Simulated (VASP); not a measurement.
# AlB3P4 (P-6m2) in VASP: single point with PBE

Aim: the single point of AlB3P4 with PBE.

Everything below comes from runs of VASP 6.6.1. Logs are shortened: lines on timing, memory, paths and dates and some standing lists are left out, and cuts for length are marked.

**1. The cell of the first run**

It takes space group P-6m2 (No. 187, hexagonal). The conventional cell has a = 6.204 Å, b = 6.204 Å, c = 6.546 Å, α = 90.00°, β = 90.00°, γ = 120.00°. Al (site symmetry -6m2) has 3 P at 2.32 Å within 3.1 Å. Within 2.0 Å of B (site symmetry -6m2) lie 2 B at 1.53 Å. B (site symmetry 3m) has 1 B at 1.53 Å and 1 P at 1.74 Å within 2.0 Å. Within 2.9 Å of P (site symmetry mm2) lie 2 P at 2.18 Å and 1 Al at 2.32 Å. Within 2.3 Å of P (site symmetry -6m2) lie 2 B at 1.74 Å.

The cell was generated, and may not be a known phase.

**2. Single point, PBE**

INCAR

```
ALGO     = Normal         # electronic algorithm
EDIFF    = 1E-6           # SCF threshold, eV
ENCUT    = 500            # plane-wave cutoff, eV
GGA      = PE             # functional
GGA_COMPAT= False        
ISIF     = 2              # what is computed and relaxed
ISMEAR   = 0              # smearing method
LASPH    = True           # aspherical terms in the spheres
LCHARG   = False          # write CHGCAR
LREAL    = False          # projectors in reciprocal space
LWAVE    = False          # write WAVECAR
NBANDS   = 26             # bands
NELM     = 120            # most SCF steps
PREC     = Accurate       # precision mode
SIGMA    = 0.2            # smearing width, eV
```

KPOINTS

```
k-points
0
Gamma
  4 4 3
```

POSCAR

```
AlB3P4
1.0
    6.2041842755      0.0000000000      0.0000000000
   -3.1020921378      5.3729811923      0.0000000000
    0.0000000000      0.0000000000      6.5456146026
Al B P
1 3 4
Direct
    0.3333333333      0.6666666667      0.0000000000
    0.6666666667      0.3333333333      0.5000000000
    0.6666666667      0.3333333333      0.7342897686
    0.6666666667      0.3333333333      0.2657102314
    0.1173031437      0.8826968563      0.0000000000
    0.1173031437      0.2346062875      0.0000000000
    0.7653937125      0.8826968563      0.0000000000
    0.6666666667      0.3333333333      0.0000000000
```

Potentials or basis: VASP PAW PBE potentials, release 64 (Al, B, P).

On the command line:

```
$ cat potpaw_PBE.64/Al/POTCAR potpaw_PBE.64/B/POTCAR potpaw_PBE.64/P/POTCAR > POTCAR
$ mpirun -np 1 vasp_std > vasp.out
```

OUTCAR:

```text
EDIFF = 1E-6
   ENCUT = 500
   GGA = PE
   ISIF = 2
   ISMEAR = 0
   LASPH = True
   LREAL = False
   NELM = 120
   PREC = Accurate

 ion  position               nearest neighbor table
   1  0.333  0.667  0.000-   6 2.32   7 2.32   5 2.32
   2  0.667  0.333  0.500-   3 1.53   4 1.53
   3  0.667  0.333  0.734-   2 1.53   8 1.74
   4  0.667  0.333  0.266-   2 1.53   8 1.74
   5  0.117  0.883  0.000-   6 2.18   7 2.18   1 2.32
   6  0.117  0.235  0.000-   7 2.18   5 2.18   1 2.32
   7  0.765  0.883  0.000-   6 2.18   5 2.18   1 2.32
   8  0.667  0.333  0.000-   3 1.74   4 1.74

  LATTYP: Found a hexagonal cell.
 ALAT       =     6.2041842755
 C/A-ratio  =     1.0550322672

  Lattice vectors:

 A1 = (   6.2041842755,   0.0000000000,   0.0000000000)
 A2 = (  -3.1020921378,   5.3729811923,   0.0000000000)
 A3 = (   0.0000000000,   0.0000000000,   6.5456146026)

Analysis of symmetry for initial positions (statically):
=====================================================================
 Subroutine PRICEL returns:
 Original cell was already a primitive cell.

 Routine SETGRP: Setting up the symmetry group for a
 hexagonal supercell.

 Subroutine GETGRP returns: Found 12 space group operations
 (whereof 12 operations were pure point group operations)
 out of a pool of 24 trial point group operations.

The static configuration has the point symmetry D_3h.

Analysis of symmetry for dynamics (positions and initial velocities):
=====================================================================
 Subroutine PRICEL returns:
 Original cell was already a primitive cell.

 Routine SETGRP: Setting up the symmetry group for a
 hexagonal supercell.

 Subroutine GETGRP returns: Found 12 space group operations
 (whereof 12 operations were pure point group operations)
 out of a pool of 24 trial point group operations.

The dynamic configuration has the point symmetry D_3h.

 Subroutine INISYM returns: Found 12 space group operations
 (whereof 12 operations are pure point group operations),
 and found     1 'primitive' translations

----------------------------------------------------------------------------------------

                                     Primitive cell

  volume of cell :     218.1978

  direct lattice vectors                    reciprocal lattice vectors
     6.204184276  0.000000000  0.000000000     0.161181544  0.093058208  0.000000000
    -3.102092138  5.372981192  0.000000000     0.000000000  0.186116415  0.000000000
     0.000000000  0.000000000  6.545614603     0.000000000  0.000000000  0.152774042

  length of vectors
     6.204184276  6.204184275  6.545614603     0.186116415  0.186116415  0.152774042

  position of ions in fractional coordinates (direct lattice)
     0.333333333  0.666666667  0.000000000
     0.666666667  0.333333333  0.500000000
     0.666666667  0.333333333  0.734289769
     0.666666667  0.333333333  0.265710231
     0.117303144  0.882696856  0.000000000
     0.117303144  0.234606288  0.000000000
     0.765393712  0.882696856  0.000000000
     0.666666667  0.333333333  0.000000000

  ion indices of the primitive-cell ions
   primitive index   ion index
                 1           1
                 2           2
                 3           3
                 4           4
                 5           5
                 6           6
                 7           7
                 8           8

----------------------------------------------------------------------------------------

 KPOINTS: k-points

Automatic generation of k-mesh.
 Grid dimensions read from file:
 generate k-points for:    4    4    3

 Generating k-lattice:

  Cartesian coordinates                     Fractional coordinates (reciprocal lattice)
     0.040295386  0.023264552  0.000000000     0.250000000  0.000000000  0.000000000
     0.000000000  0.046529104  0.000000000     0.000000000  0.250000000  0.000000000
     0.000000000  0.000000000  0.050924681     0.000000000  0.000000000  0.333333333

  Length of vectors
     0.046529104  0.046529104  0.050924681

  Shift w.r.t. Gamma in fractional coordinates (k-lattice)
     0.000000000  0.000000000  0.000000000

 Subroutine IBZKPT returns following result:
 ===========================================

 Found      8 irreducible k-points:

 Following reciprocal coordinates:
            Coordinates               Weight
  0.000000  0.000000  0.000000      1.000000
  0.250000  0.000000  0.000000      6.000000
  0.500000  0.000000  0.000000      3.000000
  0.250000  0.250000  0.000000      6.000000
  0.000000  0.000000  0.333333      2.000000
  0.250000  0.000000  0.333333     12.000000
  0.500000  0.000000  0.333333      6.000000
  0.250000  0.250000  0.333333     12.000000
   k-points           NKPTS =      8   k-points in BZ     NKDIM =      8   number of bands    NBANDS=     26
   number of dos      NEDOS =    301   number of ions     NIONS =      8
   total plane-waves  NPLWV = 110592
   dimension x,y,z NGX =    48 NGY =   48 NGZ =   48
   dimension x,y,z NGXF=    96 NGYF=   96 NGZF=   96
   ions per type =               1   3   4
   NGX,Y,Z   is equivalent  to a cutoff of  12.86, 12.86, 12.19 a.u.
   NGXF,Y,Z  is equivalent  to a cutoff of  25.72, 25.72, 24.38 a.u.
 SYSTEM =  unknown system
   PREC   = accura    normal or accurate (medium, high low for compatibility)
   ISTART =      0    job   : 0-new  1-cont  2-samecut
   ICHARG =      2    charge: 1-file 2-atom 10-const
   ISPIN  =      1    spin polarized calculation?
   LNONCOLLINEAR =      F non collinear calculations
   LSORBIT =      F    spin-orbit coupling
   LASPH  =      T    aspherical Exc in radial PAW
   ENCUT  =  500.0 eV  36.75 Ry    6.06 a.u.  11.31 11.31 11.93*2*pi/ulx,y,z
   NELM   =    120;   NELMIN=  2; NELMDL= -5     # of ELM steps
   EDIFF  = 0.1E-05   stopping-criterion for ELM
   LREAL  =      F    real-space projection
   EDIFFG = 0.1E-04   stopping-criterion for IOM
   NSW    =      0    number of steps for IOM
   IBRION =     -1    ionic relax: 0-MD 1-quasi-New 2-CG
   NFREE  =      0    steps in history (QN), initial steepest desc. (CG)
   ISIF   =      2    stress and relaxation
   ISYM   =      2    0-nonsym 1-usesym 2-fastsym
   POTIM  = 0.5000    time-step for ionic-motion
   TEBEG  =    0.0;   TEEND  =   0.0 temperature during run
   PSTRESS=    0.0 pullay stress
   NELECT =      32.0000    total number of electrons
   NUPDOWN=      -1.0000    fix difference up-down
   EMIN   =  10.00;   EMAX   =-10.00  energy-range for DOS
   EFERMI =   0.00;   METHOD = LEGACY
   ISMEAR =     0;   SIGMA  =   0.20  broadening in eV -4-tet -1-fermi 0-gaus
   EFERMI_NEDOS =   21; number of points for ismear=-14 and -15
   IALGO  =     38    algorithm
   IMIX   =      4    mixing-type and parameters
     AMIX     =   0.40;   BMIX     =  1.00
     AMIX_MAG =   1.60;   BMIX_MAG =  1.00
  volume/ion in A,a.u.               =      27.27       184.06
  Fermi-wavevector in a.u.,A,eV,Ry     =   0.863326  1.631449 10.140848  0.745331
  Thomas-Fermi vector in A             =   1.981259
   LORBIT       =      0    0 simple, 1 ext, 2 COOP (PROOUT), +10 PAW based schemes
   GGA     = PE    functional components
   LHFCALC =     F    Hartree Fock is set to
   AEXX    =    0.0000 exact exchange contribution
   IVDW    =     0    specifies the selected vdW correction
   LEPSILON=     F    determine dielectric tensor
   LRPA    =     F    only Hartree local field effects (RPA)
 non-spin polarized calculation
 Gauss-broadening in eV      SIGMA  =   0.20
  energy-cutoff  :      500.00
  volume of cell :      218.20
 maximum number of plane-waves:      5574
 NGX is ok and might be reduce to    48

 number of electron      32.0000000 magnetization

 Free energy of the ion-electron system (eV)
  ---------------------------------------------------
  ext. energy  EPLUGINS =         0.00000000
  ---------------------------------------------------
  free energy    TOTEN  =       -36.82501540 eV

  energy without entropy =      -36.73616272  energy(sigma->0) =      -36.78058906

 E-fermi :   1.0201     XC(G=0):  -7.0581

 val. band max:        0.9853029169   @ k =   0.0000   0.0000   0.3333
 cond. band min:       1.1717707703   @ k =   0.5000   0.0000   0.0000
 fundamental gap:      0.1864678534
 Fermi energy:         1.0200946655

 k-point     1 :       0.0000    0.0000    0.0000
  band No.  band energies     occupation
      1     -13.2857      2.00000
      2     -10.9304      2.00000
      3      -8.1947      2.00000
      4      -8.1947      2.00000
      5      -6.9136      2.00000
      6      -6.5833      2.00000
[... 18 lines left out ...]
     25       4.9430      0.00000
     26       4.9430      0.00000

 k-point     2 :       0.2500    0.0000    0.0000
  band No.  band energies     occupation
      1     -13.1791      2.00000
      2     -11.1152      2.00000
      3      -8.5948      2.00000
      4      -8.2799      2.00000
      5      -6.8952      2.00000
      6      -6.5752      2.00000
[... 18 lines left out ...]
     25       4.7250      0.00000
     26       5.3387      0.00000

 k-point     3 :       0.5000    0.0000    0.0000
  band No.  band energies     occupation
      1     -13.0520      2.00000
      2     -11.3181      2.00000
      3      -8.8856      2.00000
      4      -8.3573      2.00000
      5      -6.8764      2.00000
      6      -6.5723      2.00000
[... 108 lines left out ...]
 k-point     7 :       0.5000    0.0000    0.3333
  band No.  band energies     occupation
      1     -13.0512      2.00000
      2     -11.2991      2.00000
      3      -8.8811      2.00000
      4      -8.3554      2.00000
      5      -7.5456      2.00000
      6      -5.4391      2.00000
[... 18 lines left out ...]
     25       4.8303      0.00000
     26       6.5457      0.00000

 k-point     8 :       0.2500    0.2500    0.3333
  band No.  band energies     occupation
      1     -13.0532      2.00000
      2     -11.2804      2.00000
      3      -9.0881      2.00000
      4      -8.0915      2.00000
      5      -7.5448      2.00000
      6      -5.4369      2.00000
[... 18 lines left out ...]
     25       6.0384      0.00000
     26       6.6078      0.00000

------------------------ aborting loop because EDIFF is reached ----------------------------------------

  FORCE on cell =-STRESS in cart. coord.  units (eV):
  Direction    XX          YY          ZZ          XY          YZ          ZX
  --------------------------------------------------------------------------------------
  -------------------------------------------------------------------------------------
  Total        0.1424466      0.1424466      0.0587381     -0.0000000     -0.0000000      0.0000000
  in kB        1.0459532      1.0459532      0.4313003     -0.0000000     -0.0000000      0.0000000
  external PRESSURE =       0.8410689 kB  Pullay stress =       0.0000000 kB

 VOLUME and BASIS-vectors are now :
 -----------------------------------------------------------------------------
  energy-cutoff  :      500.00
  volume of cell :      218.20
      direct lattice vectors                 reciprocal lattice vectors
     6.204184276  0.000000000  0.000000000     0.161181544  0.093058208  0.000000000
    -3.102092138  5.372981192  0.000000000     0.000000000  0.186116415  0.000000000
     0.000000000  0.000000000  6.545614603     0.000000000  0.000000000  0.152774042

 POSITION                                       TOTAL-FORCE (eV/Angst)
 -----------------------------------------------------------------------------------
     -0.00000      3.58199      0.00000        -0.000000      0.000000      0.000000
      3.10209      1.79099      3.27281        -0.000000      0.000000      0.000000
      3.10209      1.79099      4.80638        -0.000000      0.000000      0.050862
      3.10209      1.79099      1.73924        -0.000000      0.000000     -0.050862
     -2.01044      4.74271      0.00000        -0.071851      0.041483      0.000000
     -0.00000      1.26054      0.00000         0.000000     -0.082966      0.000000
      2.01044      4.74271      0.00000         0.071851      0.041483      0.000000
      3.10209      1.79099      0.00000        -0.000000      0.000000      0.000000
 -----------------------------------------------------------------------------------
    total drift:                               -0.000000      0.000000      0.000000

  FREE ENERGIE OF THE ION-ELECTRON SYSTEM (eV)
  ---------------------------------------------------
  free  energy   TOTEN  =       -36.8250154005 eV

  energy  without entropy=      -36.7361627201  energy(sigma->0) =      -36.78058906
```

Wall time 49 s (1 thread of Intel Xeon 8481C, shared host); peak memory 0.34 GiB.

Results:

- Free energy: -36.8250 eV
- Pressure: 0.1 GPa
- Largest force: 0.083 eV/Å
- Band gap on the k mesh: zero (bands 16 and 17 overlap by 0.96 eV)

Forces on the atoms (eV/Å):
```
Al   0.000  0.000  0.000
B    0.000  0.000  0.000
B    0.000  0.000  0.051
B    0.000  0.000 -0.051
P   -0.072  0.041  0.000
P    0.000 -0.083  0.000
P    0.072  0.041  0.000
P    0.000  0.000  0.000
```

The gap in the log of VASP goes by the Fermi energy; the results here count the filled bands.